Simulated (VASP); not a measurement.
# P (P6/mmm) in VASP: further runs

The runs below take P through single point, with BLYP.

Everything below comes from runs of VASP 6.6.1. Logs are shortened: lines on timing, memory, paths and dates and some standing lists are left out, and cuts for length are marked.

**1. The cell of the first run**

Symmetry: P6/mmm, No. 191, hexagonal system. Conventional cell: a = 4.676 Å, b = 4.676 Å, c = 2.517 Å, α = 90.00°, β = 90.00°, γ = 120.00°. Within 3.3 Å of P (site symmetry 6/mmm) lie 14 P at 2.52 to 2.98 Å. Within 3.3 Å of P (site symmetry -6m2) lie 11 P at 2.52 to 2.98 Å.

This isn't the form of P at room conditions, which is orthorhombic.

**2. Single point, BLYP (15.89 Å³/atom)**

INCAR reads:

```
SYSTEM = P
PREC = Accurate ; ENCUT = 520
EDIFF = 1E-7 ; ISMEAR = -1
SIGMA = 0.1 ; LREAL = .False.
LASPH = .True. ; NELM = 100
ALGO = Normal ; ISIF = 2
LWAVE = .False. ; LCHARG = .False.
GGA = B5 ; ALDAX = 1.0
AGGAX = 1.0 ; AGGAC = 1.0
ALDAC = 0.0 ; NBANDS = 14
```

KPOINTS reads:

```
Automatic mesh
0
Gamma
  9 9 14
  0 0 0
```

POSCAR reads:

```
P
1.0
    4.6759116614      0.0000000000      0.0000000000
   -2.3379558307      4.0494582846      0.0000000000
    0.0000000000      0.0000000000      2.5171647688
P
3
Direct
    0.0000000000      1.0000000000      0.0000000000
    0.3333333333      0.6666666667      0.5000000000
    0.6666666667      0.3333333333      0.5000000000
```

Potentials or basis: VASP PAW PBE potentials, release 64 (P).

Launch:

```
cat potpaw_PBE.64/P/POTCAR > POTCAR
mpirun -np 1 vasp_std > vasp.out
```

OUTCAR:

```text
SYSTEM = P
   PREC = Accurate
   ENCUT = 520
   EDIFF = 1E-7
   ISMEAR = -1
   LREAL = .False.
   LASPH = .True.
   NELM = 100
   ISIF = 2
   GGA = B5

 ion  position               nearest neighbor table
   1  0.000  0.000  0.000-
   2  0.333  0.667  0.500-   3 2.70   3 2.70   3 2.70
   3  0.667  0.333  0.500-   2 2.70   2 2.70   2 2.70

  LATTYP: Found a hexagonal cell.
 ALAT       =     4.6759116614
 C/A-ratio  =     0.5383259888

  Lattice vectors:

 A1 = (   4.6759116614,   0.0000000000,   0.0000000000)
 A2 = (  -2.3379558307,   4.0494582846,   0.0000000000)
 A3 = (   0.0000000000,   0.0000000000,   2.5171647688)

Analysis of symmetry for initial positions (statically):
=====================================================================
 Subroutine PRICEL returns:
 Original cell was already a primitive cell.

 Routine SETGRP: Setting up the symmetry group for a
 hexagonal supercell.

 Subroutine GETGRP returns: Found 24 space group operations
 (whereof 24 operations were pure point group operations)
 out of a pool of 24 trial point group operations.

The static configuration has the point symmetry D_6h.

Analysis of symmetry for dynamics (positions and initial velocities):
=====================================================================
 Subroutine PRICEL returns:
 Original cell was already a primitive cell.

 Routine SETGRP: Setting up the symmetry group for a
 hexagonal supercell.

 Subroutine GETGRP returns: Found 24 space group operations
 (whereof 24 operations were pure point group operations)
 out of a pool of 24 trial point group operations.

The dynamic configuration has the point symmetry D_6h.

 Subroutine INISYM returns: Found 24 space group operations
 (whereof 24 operations are pure point group operations),
 and found     1 'primitive' translations

----------------------------------------------------------------------------------------

                                     Primitive cell

  volume of cell :      47.6623

  direct lattice vectors                    reciprocal lattice vectors
     4.675911661  0.000000000  0.000000000     0.213862039  0.123473306  0.000000000
    -2.337955831  4.049458285  0.000000000     0.000000000  0.246946611  0.000000000
     0.000000000  0.000000000  2.517164769     0.000000000  0.000000000  0.397272365

  length of vectors
     4.675911661  4.675911661  2.517164769     0.246946611  0.246946611  0.397272365

  position of ions in fractional coordinates (direct lattice)
     0.000000000  0.000000000  0.000000000
     0.333333333  0.666666667  0.500000000
     0.666666667  0.333333333  0.500000000

  ion indices of the primitive-cell ions
   primitive index   ion index
                 1           1
                 2           2
                 3           3

----------------------------------------------------------------------------------------

 KPOINTS: Automatic mesh

Automatic generation of k-mesh.
 Grid dimensions read from file:
 generate k-points for:    9    9   14

 Generating k-lattice:

  Cartesian coordinates                     Fractional coordinates (reciprocal lattice)
     0.023762449  0.013719256  0.000000000     0.111111111 -0.000000000  0.000000000
     0.000000000  0.027438512  0.000000000     0.000000000  0.111111111  0.000000000
     0.000000000  0.000000000  0.028376597     0.000000000  0.000000000  0.071428571

  Length of vectors
     0.027438512  0.027438512  0.028376597

  Shift w.r.t. Gamma in fractional coordinates (k-lattice)
     0.000000000  0.000000000  0.000000000

 Subroutine IBZKPT returns following result:
 ===========================================

 Found     96 irreducible k-points:

 Following reciprocal coordinates:
            Coordinates               Weight
  0.000000  0.000000  0.000000      1.000000
  0.111111  0.000000  0.000000      6.000000
  0.222222  0.000000  0.000000      6.000000
  0.333333  0.000000  0.000000      6.000000
  0.444444  0.000000  0.000000      6.000000
  0.111111  0.111111  0.000000      6.000000
[... 16 lines left out ...]
  0.333333  0.222222  0.071429     24.000000
  0.333333  0.333333  0.071429      4.000000
 [... further k-points ...]
   k-points           NKPTS =     96   k-points in BZ     NKDIM =     96   number of bands    NBANDS=     14
   number of dos      NEDOS =    301   number of ions     NIONS =      3
   total plane-waves  NPLWV =  25920
   dimension x,y,z NGX =    36 NGY =   36 NGZ =   20
   dimension x,y,z NGXF=    72 NGYF=   72 NGZF=   40
   ions per type =               3
   NGX,Y,Z   is equivalent  to a cutoff of  12.80, 12.80, 13.21 a.u.
   NGXF,Y,Z  is equivalent  to a cutoff of  25.60, 25.60, 26.42 a.u.
 SYSTEM =  P
   PREC   = accura    normal or accurate (medium, high low for compatibility)
   ISTART =      0    job   : 0-new  1-cont  2-samecut
   ICHARG =      2    charge: 1-file 2-atom 10-const
   ISPIN  =      1    spin polarized calculation?
   LNONCOLLINEAR =      F non collinear calculations
   LSORBIT =      F    spin-orbit coupling
   LASPH  =      T    aspherical Exc in radial PAW
   ENCUT  =  520.0 eV  38.22 Ry    6.18 a.u.   8.69  8.69  4.68*2*pi/ulx,y,z
   NELM   =    100;   NELMIN=  2; NELMDL= -5     # of ELM steps
   EDIFF  = 0.1E-06   stopping-criterion for ELM
   LREAL  =      F    real-space projection
   EDIFFG = 0.1E-05   stopping-criterion for IOM
   NSW    =      0    number of steps for IOM
   IBRION =     -1    ionic relax: 0-MD 1-quasi-New 2-CG
   NFREE  =      0    steps in history (QN), initial steepest desc. (CG)
   ISIF   =      2    stress and relaxation
   ISYM   =      2    0-nonsym 1-usesym 2-fastsym
   POTIM  = 0.5000    time-step for ionic-motion
   TEBEG  =    0.0;   TEEND  =   0.0 temperature during run
   PSTRESS=    0.0 pullay stress
   NELECT =      15.0000    total number of electrons
   NUPDOWN=      -1.0000    fix difference up-down
   EMIN   =  10.00;   EMAX   =-10.00  energy-range for DOS
   EFERMI =   0.00;   METHOD = LEGACY
   ISMEAR =    -1;   SIGMA  =   0.10  broadening in eV -4-tet -1-fermi 0-gaus
   EFERMI_NEDOS =   21; number of points for ismear=-14 and -15
   IALGO  =     38    algorithm
   IMIX   =      4    mixing-type and parameters
     AMIX     =   0.40;   BMIX     =  1.00
     AMIX_MAG =   1.60;   BMIX_MAG =  1.00
  volume/ion in A,a.u.               =      15.89       107.21
  Fermi-wavevector in a.u.,A,eV,Ry     =   1.113560  2.104323 16.871441  1.240016
  Thomas-Fermi vector in A             =   2.250146
   LORBIT       =      0    0 simple, 1 ext, 2 COOP (PROOUT), +10 PAW based schemes
   GGA     = B5    functional components
   LHFCALC =     F    Hartree Fock is set to
   AEXX    =    0.0000 exact exchange contribution
   IVDW    =     0    specifies the selected vdW correction
   LEPSILON=     F    determine dielectric tensor
   LRPA    =     F    only Hartree local field effects (RPA)
 non-spin polarized calculation
  energy-cutoff  :      520.00
  volume of cell :       47.66
 maximum number of plane-waves:      1305
 NGX is ok and might be reduce to    36

 number of electron      14.9999998 magnetization

 Free energy of the ion-electron system (eV)
  ---------------------------------------------------
  ext. energy  EPLUGINS =         0.00000000
  ---------------------------------------------------
  free energy    TOTEN  =       -11.04973188 eV

  energy without entropy =      -10.99499080  energy(sigma->0) =      -11.02236134

 E-fermi :   8.8674     XC(G=0): -10.3560

 val. band max:        8.8602032171   @ k =   0.4444   0.1111   0.3571
 cond. band min:       8.8805003978   @ k =   0.3333   0.1111   0.1429
 fundamental gap:      0.0202971807
 Fermi energy:         8.8674085916

 k-point     1 :       0.0000    0.0000    0.0000
  band No.  band energies     occupation
      1      -6.4360      2.00000
      2      -0.7739      2.00000
      3      -0.7164      2.00000
      4       3.7427      2.00000
      5       3.7427      2.00000
      6       3.9524      2.00000
      7       3.9524      2.00000
      8      13.4557      0.00000
      9      13.7929      0.00000
     10      13.7929      0.00000
     11      16.7887      0.00000
     12      16.8299      0.00000
     13      16.8527      0.00000
     14      19.3873      0.00000

 k-point     2 :       0.1111    0.0000    0.0000
  band No.  band energies     occupation
      1      -6.3349      2.00000
      2      -1.0698      2.00000
      3      -0.9423      2.00000
      4       3.0494      2.00000
      5       3.4588      2.00000
      6       4.8322      2.00000
      7       5.1135      2.00000
      8      13.0742      0.00000
      9      13.5336      0.00000
     10      13.5554      0.00000
     11      16.6912      0.00000
     12      16.7436      0.00000
     13      16.9832      0.00000
     14      19.5369      0.00000

 k-point     3 :       0.2222    0.0000    0.0000
  band No.  band energies     occupation
      1      -6.0327      2.00000
      2      -1.9385      2.00000
      3      -1.2923      2.00000
      4       2.4539      2.00000
      5       3.9945      2.00000
      6       5.9826      2.00000
      7       6.8417      2.00000
      8      11.5302      0.00000
      9      12.8224      0.00000
     10      13.7641      0.00000
     11      16.3527      0.00000
     12      16.5819      0.00000
     13      17.1935      0.00000
     14      19.6358      0.00000
[... 324 lines left out ...]
 k-point    23 :       0.3333    0.2222    0.0714
  band No.  band energies     occupation
      1      -4.4469      2.00000
      2      -3.6013      2.00000
      3      -2.8214      2.00000
      4       3.6733      2.00000
      5       5.2197      2.00000
      6       6.8335      2.00000
      7      10.2891      0.00000
      8      10.6282      0.00000
      9      11.4536      0.00000
     10      13.5068      0.00000
     11      14.1671      0.00000
     12      14.6751      0.00000
     13      16.2503      0.00000
     14      17.1406      0.00000

 k-point    24 :       0.3333    0.3333    0.0714
  band No.  band energies     occupation
      1      -3.7250      2.00000
      2      -3.7250      2.00000
      3      -3.6366      2.00000
      4       4.9787      2.00000
      5       5.2501      2.00000
      6       5.2501      2.00000
      7      11.0668      0.00000
      8      11.0668      0.00000
      9      11.5404      0.00000
     10      14.0668      0.00000
     11      14.1165      0.00000
     12      14.1165      0.00000
     13      16.2528      0.00000
     14      16.3778      0.00000

 [... further k-points ...]
[... 5 lines left out ...]
  --------------------------------------------------------------------------------------
  -------------------------------------------------------------------------------------
  Total        0.8753747      0.8753747      0.8634656      0.0000000      0.0000000      0.0000000
  in kB       29.4258962     29.4258962     29.0255703      0.0000000      0.0000000      0.0000000
  external PRESSURE =      29.2924542 kB  Pullay stress =       0.0000000 kB

 VOLUME and BASIS-vectors are now :
 -----------------------------------------------------------------------------
  energy-cutoff  :      520.00
  volume of cell :       47.66
      direct lattice vectors                 reciprocal lattice vectors
     4.675911661  0.000000000  0.000000000     0.213862039  0.123473306  0.000000000
    -2.337955831  4.049458285  0.000000000     0.000000000  0.246946611  0.000000000
     0.000000000  0.000000000  2.517164769     0.000000000  0.000000000  0.397272365

 POSITION                                       TOTAL-FORCE (eV/Angst)
 -----------------------------------------------------------------------------------
      0.00000      0.00000      0.00000        -0.000000      0.000000      0.000000
     -0.00000      2.69964      1.25858         0.000000     -0.000000      0.000000
      2.33796      1.34982      1.25858        -0.000000      0.000000      0.000000
 -----------------------------------------------------------------------------------
    total drift:                                0.000000     -0.000000     -0.000000

  FREE ENERGIE OF THE ION-ELECTRON SYSTEM (eV)
  ---------------------------------------------------
  free  energy   TOTEN  =       -11.0497318752 eV

  energy  without entropy=      -10.9949908018  energy(sigma->0) =      -11.02236134
```

Run time: 51 s. Hardware: 1 thread of Intel Xeon Platinum 8259CL at 2.50GHz (Skylake/Cascade Lake), shared host; peak memory 0.18 GiB.

Results:

| Property | Result |
| --- | --- |
| Free energy | -11.0497 eV |
| Pressure | 2.9 GPa |
| Band gap on the k mesh | zero (an odd number of electrons rules out a gap without spin polarisation) |

Levels at points of the mesh, in eV from the Fermi level:
| k point | band 6 | band 7 | band 8 | band 9 | band 10 | band 11 |
| --- | --- | --- | --- | --- | --- | --- |
| (0.00, 0.00, 0.00) | -4.92 | -4.92 | 4.59 | 4.93 | 4.93 | 7.92 |
| (0.00, 0.00, 0.50) | -3.46 | -1.93 | -1.93 | -0.25 | -0.25 | 0.67 |

Caveat: the PAW data sets were made with another functional, which shifts forces and pressure a little; an odd number of electrons without spin polarisation forces a metal; a magnetic or distorted state may lie lower.

**3. Single point, BLYP (16.55 Å³/atom)**

This run uses another cell than the first one, of 16.55 Å³/atom.

INCAR reads:

```
PREC     = Accurate       # precision mode
ENCUT    = 520            # plane-wave cutoff, eV
EDIFF    = 1E-7           # SCF threshold, eV
ISMEAR   = -1             # smearing method
SIGMA    = 0.1            # smearing width, eV
LREAL    = F              # projectors in reciprocal space
LASPH    = T              # aspherical terms in the spheres
NELM     = 80             # most SCF steps
ALGO     = Normal         # electronic algorithm
ISIF     = 2              # what is computed and relaxed
LWAVE    = F              # write WAVECAR
LCHARG   = T              # write CHGCAR
GGA      = B5             # functional
ALDAX    = 1.0          
AGGAX    = 1.0          
AGGAC    = 1.0          
ALDAC    = 0.0          
LELF     = T              # ELF
LVHAR    = T            
NBANDS   = 14             # bands
```

KPOINTS reads:

```
Automatic mesh
0
Gamma
  9 9 14
```

POSCAR reads:

```
P
1.0
    4.7399732064      0.0000000000      0.0000000000
   -2.3699866032      4.1049372100      0.0000000000
    0.0000000000      0.0000000000      2.5516507633
P
3
Direct
    0.0000000000      1.0000000000      0.0000000000
    0.3333333333      0.6666666667      0.5000000000
    0.6666666667      0.3333333333      0.5000000000
```

Potentials or basis: VASP PAW PBE potentials, release 64 (P).

Launch:

```
cat potpaw_PBE.64/P/POTCAR > POTCAR
mpirun -np 1 vasp_std > vasp.out
```

It took 75 s on 1 thread of Intel Xeon (Emerald Rapids), shared host; peak memory 0.19 GiB.

The run converged. Its results:

```
Free energy            : -11.0672 eV
Pressure               : -0.1 GPa
Band gap on the k mesh : zero (an odd number of electrons rules out a gap without spin polarisation)
```

Stress tensor (GPa, compression positive):
```
 0.12  0.00  0.00
 0.00  0.12  0.00
 0.00  0.00 -0.41
```

Levels at points of the mesh, in eV from the Fermi level:
```tsv
k point	band 4	band 5	band 6	band 7	band 8	band 9	band 10	band 11	band 12	band 13
(0.00, 0.00, 0.00)	-4.88	-4.88	-4.67	-4.67	4.38	4.65	4.65	7.50	7.54	7.97
(0.00, 0.00, 0.50)	-4.16	-3.72	-3.34	-1.84	-1.84	-0.21	-0.21	0.75	0.75	3.89
```

Caveat: the PAW data sets were made with another functional, which shifts forces and pressure a little; an odd number of electrons without spin polarisation forces a metal; a magnetic or distorted state may lie lower.

The gap in the log of VASP goes by the Fermi energy; the results here count the filled bands.